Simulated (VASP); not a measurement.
Set up this calculation in VASP 6.6.1, as the native input.

```yaml
Task: relaxation of cell and atoms
Functional: PBE
Potentials_or_basis: VASP PAW PBE potentials, release 64 (Li_sv, Be)
Cutoff: 750 eV
k_mesh: 12 × 12 × 2
Occupations: gaussian, width 0.1 eV
Spin: no spin polarisation
Dipole_correction: no
Further_INCAR_settings: ALGO = Normal; EDIFF = 1e-07; IBRION = 2; EDIFFG = -0.04; NSW = 90; ISIF = 3
```

The structure of LiBe lies in POSCAR:

```
LiBe
1.0
    2.4510365484      0.0000000000      0.0000000000
   -1.2255182742      2.1226599165      0.0000000000
    0.0000000000      0.0000000000      8.6662321655
Li Be
2 2
Direct
    0.3333333333      0.6666666667      0.8523111654
    0.6666666667      0.3333333333      0.1476888346
    0.3333333333      0.6666666667      0.3979453481
    0.6666666667      0.3333333333      0.6020546519
```

The cell was generated, and may not be a known phase.

These files were run (other wordings do the same):

INCAR

```
SYSTEM = LiBe
PREC     = Accurate       ! precision mode
ENCUT    = 750            ! plane-wave cutoff, eV
EDIFF    = 1E-7           ! SCF threshold, eV
ISMEAR   = 0              ! smearing method
SIGMA    = 0.1            ! smearing width, eV
LREAL    = .FALSE.        ! projectors in reciprocal space
LASPH    = .TRUE.         ! aspherical terms in the spheres
NELM     = 120            ! most SCF steps
ALGO     = Normal         ! electronic algorithm
ISIF     = 3              ! what is computed and relaxed
LWAVE    = .FALSE.        ! write WAVECAR
LCHARG   = .FALSE.        ! write CHGCAR
GGA      = PE             ! functional
IBRION   = 2              ! ionic algorithm
NSW      = 90             ! ionic steps
EDIFFG   = -0.04          ! ionic threshold
GGA_COMPAT= .FALSE.      
NELMIN   = 4
```

KPOINTS

```
Automatic mesh
0
G
  12 12 2
  0 0 0
```

Potentials or basis: VASP PAW PBE potentials, release 64 (Li_sv, Be).

Command:

```console
$ cat potpaw_PBE.64/Li_sv/POTCAR potpaw_PBE.64/Be/POTCAR > POTCAR
$ mpirun -np 1 vasp_std > vasp.out
```

It gave:

```
Relaxed volume                        : 11.23 Å³/atom
Relaxed cell                          : a = 2.451 Å, b = 2.451 Å, c = 8.633 Å, α = 90.00°, β = 90.00°, γ = 120.00°
Space group after relaxing (to 0.1 Å) : P-3m1 (No. 164)
Energy gained by relaxing             : 0.4 meV/atom
Ionic steps                           : 4
Pressure after relaxing               : 0.1 GPa
Largest force after relaxing          : 0.026 eV/Å
Band gap on the k mesh                : zero (bands 5 and 6 overlap by 4.05 eV)
```

Caveat: the k points lie up to 0.36 Å⁻¹ apart in the final cell, too coarse for converged energies and pressures of a metal.

Run time: 120 s on 1 thread of Intel(R) Xeon(R) Processor (Emerald Rapids), on a shared host, peak memory 0.21 GiB.
